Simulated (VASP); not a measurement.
Input of a VASP 6.6.1 run:

INCAR

```
SYSTEM = Mg7MnS8
PREC = Accurate ; ENCUT = 520
EDIFF = 1E-7 ; ISMEAR = 1
SIGMA = 0.05 ; LREAL = Auto
LASPH = .TRUE. ; NELM = 60
ALGO = Normal ; ISIF = 2
LWAVE = .FALSE. ; LCHARG = .FALSE.
GGA = PS ; NELECT = 74.0
NBANDS = 52
```

The input KPOINTS:

```
Automatic mesh
0
Gamma
  2 2 2
  0.5 0.5 0.5
```

POSCAR

```
Mg7MnS8
1.0
    0.0000000000      5.1819800000      5.1819800000
    5.1819800000      0.0000000000      5.1819800000
    5.1819800000      5.1819800000      0.0000000000
S Mg Mn
8 7 1
Direct
    0.7569500000      0.2592630000      0.2466750000
    0.2662030000      0.7248400000      0.7638660000
    0.2576270000      0.7550540000      0.2653210000
    0.7613850000      0.2468340000      0.7661990000
    0.2242420000      0.2498860000      0.7707400000
    0.7499900000      0.7253560000      0.2652780000
    0.2687160000      0.2463440000      0.2481480000
    0.7585230000      0.7655640000      0.7390850000
    0.0054420000      0.9888740000      0.0108520000
    0.9812300000      0.9692220000      0.5243320000
    0.5073720000      0.4918030000      0.0015470000
    0.0220330000      0.5096760000      0.9965080000
    0.5112690000      0.0048190000      0.4835920000
    0.5018160000      0.9964110000      0.9847210000
    0.9963100000      0.4827150000      0.5107340000
    0.5084480000      0.4795360000      0.4857750000
```

Potentials or basis: VASP PAW PBE potentials, release 64 (S, Mg, Mn_pv).

Run with:

```bash
$ cat potpaw_PBE.64/S/POTCAR potpaw_PBE.64/Mg/POTCAR potpaw_PBE.64/Mn_pv/POTCAR > POTCAR
$ mpirun -np 1 vasp_std > vasp.out
```

Question: What does it give for the largest force?

Answer: 2.555 eV/Å.

Forces in eV/Å, atoms in the order of the input:
```
S    1.107  0.145 -0.153
S   -0.753 -0.603  0.911
S   -0.783  0.971 -0.403
S   -0.682 -1.181 -0.643
S   -0.626  0.212  1.584
S    0.100 -0.245 -0.774
S    0.067 -0.045 -0.470
S   -0.120 -0.042 -2.258
Mg  -0.334 -0.024 -0.245
Mg   0.455  0.341  2.491
Mg   0.229  0.010  0.081
Mg  -0.095  0.053 -0.701
Mg   0.177  0.057 -0.455
Mg   0.622  0.261  0.261
Mg  -0.175 -0.040  0.425
Mn   0.811  0.130  0.349
```

Caveat: the k points lie up to 0.53 Å⁻¹ apart; the cell carries a net charge on a neutralising background, which shifts energy and pressure; the cell is charged against a uniform background, so pressure and absolute levels hang on convention; the PAW data sets were made with another functional, which shifts forces and pressure a little; the run has no spin polarisation; semilocal functionals often make such compounds metallic where correlation or magnetic order opens a gap, which also shifts bond lengths. Spin polarisation is off, so any magnetic state and its effect on volume and gap are missing.

The PBEsol single point behind this (16 atoms in its input) took 28 min (wall time) on one MPI rank of Intel Xeon Platinum 8259CL (Skylake/Cascade Lake). The host was shared with other jobs, which can slow a run.
